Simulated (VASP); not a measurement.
# NiO: single point with PBE

The system is NiO.

```
Ni O
1.0
     2.50462    0.00000    0.00000
     0.00000    2.50462    0.00000
     0.00000    0.00000    2.50462
Ni O
1 1
Direct
  0.00000 0.00000 0.00000
  0.50000 0.50000 0.50000
```

```
Program             : VASP 6.6.1
Task                : single point
Functional          : PBE
Potentials or basis : VASP PAW PBE potentials, release 64 (Ni, O)
Cutoff              : 600 eV
k mesh              : 11 × 11 × 11
Occupations         : fermi-dirac, width 0.05 eV
Spin                : collinear spin, ferromagnetic start
Starting moments    : [2.0, 0.0] μB
```

```yaml
Pressure: 25.0 GPa
Net_moment: 0.75 μB per cell
Site_moments: Ni +0.58; O +0.16 μB
Valence_electrons_inside_the_program's_atomic_spheres: Ni 9.17; O 4.92
```

Levels at points of the mesh, in eV from the Fermi level:
Spin up:
```csv
k point,band 5,band 6,band 7,band 8,band 9,band 10,band 11,band 12,band 13,band 14
"(0.00, 0.00, 0.00)",-3.03,-3.03,-1.27,-1.27,-1.27,1.80,16.65,16.65,22.14,22.14
```
Spin down:
```
           k point  band 4  band 5  band 6  band 7  band 8  band 9  band 10  band 11  band 12  band 13
(0.00, 0.00, 0.00)   -2.75   -2.75   -2.75   -0.57   -0.57   -0.57     1.97    16.77    16.77    22.33
```

Run time: 54 s on 1 thread of Intel Xeon 8481C (shared host), peak memory 0.15 GiB.

Caveat: the cell stands under pressure; a cell with one magnetic atom can't hold antiferromagnetic order, which such compounds often take; semilocal functionals often make such compounds metallic where correlation or magnetic order opens a gap, which also shifts bond lengths. With open d or f shells a metallic result of PBE can be an artefact of self-interaction; +U or a hybrid may open a gap.
